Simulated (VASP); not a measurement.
Runs of VASP 6.6.1 on AcCl2. The structure is that of space group Fm-3m (No. 225), or close to it. The cells are those of the table. 

| cell | gap on the mesh (eV) | pressure (GPa) |
| --- | --- | --- |
| a = 4.953 Å, angles 60.0°, 3 atoms | none | -1.8 |
| a = 5.168 Å, angles 60.0°, 3 atoms | none | -6.1 |
| a = 4.927 Å, angles 60.0°, 3 atoms | none | (a) |
| a = 4.889 Å, angles 60.0°, 3 atoms | none | 0.0 |

Alike in all rows: task single point; level LDA; potentials or basis VASP PAW LDA potentials, release 64 (Ac, Cl); no spin polarisation; k mesh 8 × 8 × 8; cutoff (eV) 520; smearing gaussian 0.05 eV.

Problem. Fill in the values left out.

Solution. (a) -1.2.

Caveats: spin-orbit coupling is left out, which moves the levels of the heavy elements; an odd number of electrons without spin polarisation forces a metal; a magnetic or distorted state may lie lower; the cell stands under tension (at least some runs).

A k mesh can miss the band edges, and the runs leave out spin-orbit coupling on Ac.

A gap of «none» marks levels without a gap at the run's occupations.

Cost: 4 timed runs behind this (LDA single point; inputs of 3 atoms) took 31 to 83 s of wall time each, on one MPI rank of Intel Xeon Platinum 8488C (Sapphire Rapids). Launch command: `mpirun -np 1 vasp_std > vasp.out`. The hosts were shared with other jobs, which can slow a run.
